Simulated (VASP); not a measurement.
A run of VASP 6.6.1:

INCAR

```
PREC = Accurate ; ENCUT = 400
EDIFF = 1E-6 ; ISMEAR = 0
SIGMA = 0.1 ; LREAL = False
LASPH = True ; NELM = 200
ALGO = Normal ; ISIF = 2
LWAVE = False ; LCHARG = False
ISPIN = 2 ; MAGMOM = 0.2 0.2 0.2
LORBIT = 11 ; LMAXMIX = 6
LDIPOL = True ; IDIPOL = 3
DIPOL = 0.5 0.5 0.500 ; GGA = PS
IVDW = 12 ; NBANDS = 24
GGA_COMPAT = False ; NELMDL = -8
```

The input KPOINTS:

```
regular mesh
0
Gamma
  12 12 1
```

The input POSCAR:

```
LaIBr
1.0
    4.3126080729      0.0000000000      0.0000000000
   -2.1563040364      3.7348281477      0.0000000000
    0.0000000000      0.0000000000     32.0000000000
La Br I
1 1 1
Direct
    0.0000000000      0.0000000000      0.5027653514
    0.3333333333      0.6666666667      0.5590288865
    0.6666666667      0.3333333333      0.4382057622
```

Potentials or basis: VASP PAW PBE potentials, release 64 (La, Br, I).

Launch:

```bash
$ cat potpaw_PBE.64/La/POTCAR potpaw_PBE.64/Br/POTCAR potpaw_PBE.64/I/POTCAR > POTCAR
$ mpirun -np 1 vasp_std > vasp.out
```

Hardware: 1 thread of Intel Xeon 8259CL, on a shared host.

**Question.** How long does it take, and how much memory?

**Answer.** Run time: 18 min on 1 thread of Intel Xeon 8259CL, with other jobs on the host, peak memory 0.74 GiB. Counts: scf iterations 38, k points 19.
